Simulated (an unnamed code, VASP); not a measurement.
# One calculation of Cu, two programs

INCAR

```
PREC = Accurate
ENCUT = 820
EDIFF = 1E-6
ISMEAR = 0
SIGMA = 0.15
LREAL = F
LASPH = T
NELM = 120
ALGO = Normal
ISIF = 2
LWAVE = F
LCHARG = F
GGA = PE
NBANDS = 26
GGA_COMPAT = F
```

The input KPOINTS:

```
regular mesh
0
Gamma
  21 21 12
```

Contents of POSCAR:

```
Cu
1.0
    2.7205691467      0.0000000000      0.0000000000
   -1.3602845734      2.3560819937      0.0000000000
    0.0000000000      0.0000000000      4.1826030061
Cu
2
Direct
    0.3333333333      0.6666666667      0.2500000000
    0.6666666667      0.3333333333      0.7500000000
```

Input for the unnamed code:

```yaml
crystal:
  lattice:
    - [2.7205691467, 0.0, 0.0]
    - [-1.3602845734, 2.3560819937, 0.0]
    - [0.0, 0.0, 4.1826030061]
  atoms:
    - { symbol: Cu, position: [0.3333333333, 0.6666666667, 0.25] }
    - { symbol: Cu, position: [0.6666666667, 0.3333333333, 0.75] }
basis:
  ecutwfc: 520.0
kpoints:
  mp_grid: { grid: [21, 21, 12] }
hamiltonian:
  xc: pbe
scf:
  occupations: { method: gaussian, width: 0.15 }
output:
  forces: true
  stress: true
  eigenvalues: true
```

Alike in both runs: task single point; functional PBE; k mesh 21 × 21 × 12; occupations gaussian, width 0.15 eV; no spin polarisation.

|  | VASP | unnamed code |
| --- | --- | --- |
| version | VASP 6.6.1 | unnamed code |
| potentials or method | VASP PAW PBE potentials, release 64 (Cu_sv_GW) | scalar-relativistic, plane waves, PAW |
| plane-wave cutoff (eV) | 820 | 520 |
| valence electrons in the cell | 38 | 38 |

The unnamed code gave:

| Item | Value |
| --- | --- |
| gap on the k mesh at the Fermi level (eV) | none |
| pressure (GPa) | -11.4 |
| traceless stress, the component that is largest in VASP (GPa) | 3.99 |

Q: What did VASP give for the same quantities?

A: gap on the k mesh at the Fermi level (eV): none; pressure (GPa): -12.9; traceless stress, the component that is largest in VASP (GPa): 4.00.

A gap of «none» marks a metal or a gap that the smearing closes.

How long it took:

- unnamed code: 11 s of wall time on 1 thread of an Arm Neoverse V2, started by `dft run input.yaml --threads 1 --pin off --max-ram 2048MiB --backend cpu --events-out ev --progress --plain --runs-dir out`.

Each time is that of a single run on a shared host, so it is rough. A time includes anything else that the run computed. The unnamed code was a development build.
